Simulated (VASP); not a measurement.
# Si2Mo (AlB2 type) (P6/mmm) in VASP: further runs, part 2 of 2

VASP 6.6.1. Earlier steps stand in the parts before.

## 4. Relaxation of shape and atoms at fixed volume, PBE

This run uses another cell than the first one, of 11.19 Å³/atom.

INCAR reads:

```
  ALGO = Normal
  EDIFF = 1E-7
  EDIFFG = -0.005
  ENCUT = 500
  GGA = PE
  GGA_COMPAT = F
  IBRION = 2
  ISIF = 4
  ISMEAR = -1
  LASPH = T
  LCHARG = F
  LREAL = F
  LWAVE = F
  NELM = 120
  NELMIN = 4
  NSW = 50
  PREC = Accurate
  SIGMA = 0.08
```

KPOINTS reads:

```
k-points
0
Gamma
  9 9 7
```

POSCAR reads:

```
Si2Mo
1.0
    3.9999299760      0.0000000000      0.0000000000
   -1.9999649880      3.4640409725      0.0000000000
    0.0000000000      0.0000000000      2.4221657467
Mo Si
1 2
Direct
    0.0000000000      0.0000000000      0.0000000000
    0.3333333333      0.6666666667      0.5000000000
    0.6666666667      0.3333333333      0.5000000000
```

Potentials or basis: VASP PAW PBE potentials, release 64 (Mo_sv, Si).

The run is started by

```sh
$ cat potpaw_PBE.64/Mo_sv/POTCAR potpaw_PBE.64/Si/POTCAR > POTCAR
$ mpirun -np 1 vasp_std > vasp.out
```

OUTCAR:

```text
EDIFF = 1E-7
   EDIFFG = -0.005
   ENCUT = 500
   GGA = PE
   IBRION = 2
   ISIF = 4
   ISMEAR = -1
   LASPH = T
   LREAL = F
   NELM = 120
   NELMIN = 4
   NSW = 50
   PREC = Accurate

 ion  position               nearest neighbor table
   1  0.000  0.000  0.000-   2 2.61   3 2.61   2 2.61   3 2.61   2 2.61   2 2.61   3 2.61   3 2.61
                             3 2.61   3 2.61   2 2.61   2 2.61
   2  0.333  0.667  0.500-   3 2.31   3 2.31   3 2.31   1 2.61   1 2.61   1 2.61   1 2.61   1 2.61
                             1 2.61
   3  0.667  0.333  0.500-   2 2.31   2 2.31   2 2.31   1 2.61   1 2.61   1 2.61   1 2.61   1 2.61
                             1 2.61

  LATTYP: Found a hexagonal cell.
 ALAT       =     3.9999299760
 C/A-ratio  =     0.6055520375

  Lattice vectors:

 A1 = (   3.9999299760,   0.0000000000,   0.0000000000)
 A2 = (  -1.9999649880,   3.4640409725,   0.0000000000)
 A3 = (   0.0000000000,   0.0000000000,   2.4221657467)

Analysis of symmetry for initial positions (statically):
=====================================================================
 Subroutine PRICEL returns:
 Original cell was already a primitive cell.

 Routine SETGRP: Setting up the symmetry group for a
 hexagonal supercell.

 Subroutine GETGRP returns: Found 24 space group operations
 (whereof 24 operations were pure point group operations)
 out of a pool of 24 trial point group operations.

The static configuration has the point symmetry D_6h.

Analysis of symmetry for dynamics (positions and initial velocities):
=====================================================================
 Subroutine PRICEL returns:
 Original cell was already a primitive cell.

 Routine SETGRP: Setting up the symmetry group for a
 hexagonal supercell.
[... 144 lines left out ...]
   NGX = 15   NGY = 15   NGZ =  9

--------------------------------------- Ionic step        1  -------------------------------------------

 number of electron      21.9999998 magnetization

 Free energy of the ion-electron system (eV)
  ---------------------------------------------------
  ext. energy  EPLUGINS =         0.00000000
  ---------------------------------------------------
  free energy    TOTEN  =       -19.93267469 eV

  energy without entropy =      -19.90506212  energy(sigma->0) =      -19.91886841

------------------------ aborting loop because EDIFF is reached ----------------------------------------

  FORCE on cell =-STRESS in cart. coord.  units (eV):
  Direction    XX          YY          ZZ          XY          YZ          ZX
  --------------------------------------------------------------------------------------
  -------------------------------------------------------------------------------------
  Total       12.4093759     12.4093759     15.6716259      0.0000000     -0.0000000      0.0000000
  in kB      592.4084646    592.4084645    748.1442980      0.0000000     -0.0000000      0.0000000
  external PRESSURE =     644.3204090 kB  Pullay stress =       0.0000000 kB
[... 61 lines left out ...]
--------------------------------------- Ionic step        3  -------------------------------------------

 number of electron      21.9999994 magnetization

 Free energy of the ion-electron system (eV)
  ---------------------------------------------------
  ext. energy  EPLUGINS =         0.00000000
  ---------------------------------------------------
  free energy    TOTEN  =       -19.96343038 eV

  energy without entropy =      -19.93279256  energy(sigma->0) =      -19.94811147

 E-fermi :  15.6536     XC(G=0): -13.3196

 val. band max:       15.6345004537   @ k =   0.4444   0.0000   0.2857
 cond. band min:      15.7271402751   @ k =   0.3333   0.3333   0.1429
 fundamental gap:      0.0926398214
 Fermi energy:        15.6536062222

 k-point     1 :       0.0000    0.0000    0.0000
  band No.  band energies     occupation
      1     -45.6013      2.00000
      2     -19.8170      2.00000
      3     -19.8170      2.00000
      4     -18.6756      2.00000
      5       0.1109      2.00000
      6       7.9536      2.00000
      7       7.9536      2.00000
      8      10.5460      2.00000
      9      11.0468      2.00000
     10      14.8756      1.99988
     11      14.8756      1.99988
     12      17.5217      0.00000
     13      17.5217      0.00000
     14      19.8095      0.00000
[... 401 lines left out ...]
      2     -19.8047      2.00000
      3     -19.8047      2.00000
      4     -19.1394      2.00000
      5       3.8664      2.00000
      6       3.8664      2.00000
      7       7.4056      2.00000
      8      12.2827      2.00000
      9      12.5439      2.00000
     10      12.5439      2.00000
     11      15.7271      0.57025
     12      15.7271      0.57025
     13      18.8455      0.00000
     14      21.0083      0.00000
     15      21.0083      0.00000

 [... further k-points ...]

------------------------ aborting loop because EDIFF is reached ----------------------------------------

  FORCE on cell =-STRESS in cart. coord.  units (eV):
  Direction    XX          YY          ZZ          XY          YZ          ZX
  --------------------------------------------------------------------------------------
  -------------------------------------------------------------------------------------
  Total       13.2358063     13.2358063     13.2176124      0.0000000      0.0000000      0.0000000
  in kB      631.8612461    631.8612461    630.9926916      0.0000000      0.0000000      0.0000000
  external PRESSURE =     631.5717280 kB  Pullay stress =       0.0000000 kB
[... 18 lines left out ...]
  FREE ENERGIE OF THE ION-ELECTRON SYSTEM (eV)
  ---------------------------------------------------
  free  energy   TOTEN  =       -19.9634303786 eV

  energy  without entropy=      -19.9327925645  energy(sigma->0) =      -19.94811147

 reached required accuracy - stopping structural energy minimisation
```

Wall time 60 s (1 thread of Intel Xeon 8481C, shared host); peak memory 0.16 GiB.

What came out:

```yaml
Free_energy: -19.9634 eV
Energy_gained_by_relaxing: 10.3 meV/atom
Ionic_steps: 3
Pressure_after_relaxing: 63.2 GPa
Band_gap_on_the_k_mesh: zero (bands 11 and 12 overlap by 2.29 eV)
```

Stress tensor (GPa, compression positive):
```
63.19  0.00  0.00
 0.00 63.19  0.00
 0.00  0.00 63.10
```

The path:
```
step  energy change (eV)  largest force (eV/Å)  pressure (GPa)  volume (Å³)
   1              0.0000                0.0000           64.43        33.56
   2             -0.0095                0.0000           62.66        33.56
   3             -0.0308                0.0000           63.16        33.56
```

Final structure:
```
CELL_PARAMETERS angstrom
3.96222 0.00000 0.00000
-1.98111 3.43139 0.00000
0.00000 0.00000 2.46849
ATOMIC_POSITIONS crystal
Mo 0.00000 0.00000 0.00000
Si 0.33333 0.66667 0.50000
Si 0.66667 0.33333 0.50000
```

Caveat: the k points lie up to 0.36 Å⁻¹ apart in the final cell, too coarse for converged energies and pressures of a metal.

## 5. The runs side by side

| task | cell | gap on the mesh (eV) | pressure (GPa) |
| --- | --- | --- | --- |
| single point | a = 3.623, b = 3.623, c = 2.288 Å, angles 90.0, 90.0, 120.0°, 3 atoms | none | 236.1 |
| relaxation of shape and atoms at fixed volume | relaxed from a = 4.129, b = 4.129, c = 2.500 Å, angles 90.0, 90.0, 120.0°, 3 atoms | none | 29.4 |
| relaxation of shape and atoms at fixed volume | relaxed from a = 4.000, b = 4.000, c = 2.422 Å, angles 90.0, 90.0, 120.0°, 3 atoms | none | 63.2 |

Alike in all rows: level PBE; potentials or basis VASP PAW PBE potentials, release 64 (Mo_sv, Si); no spin polarisation; k mesh 9 × 9 × 7; cutoff (eV) 500; smearing fermi-dirac 0.08 eV.

Caveats: some runs use coarse meshes.

Absolute energies hang on the potentials; compare differences alone.

The gap in the log of VASP goes by the Fermi energy; the results here count the filled bands.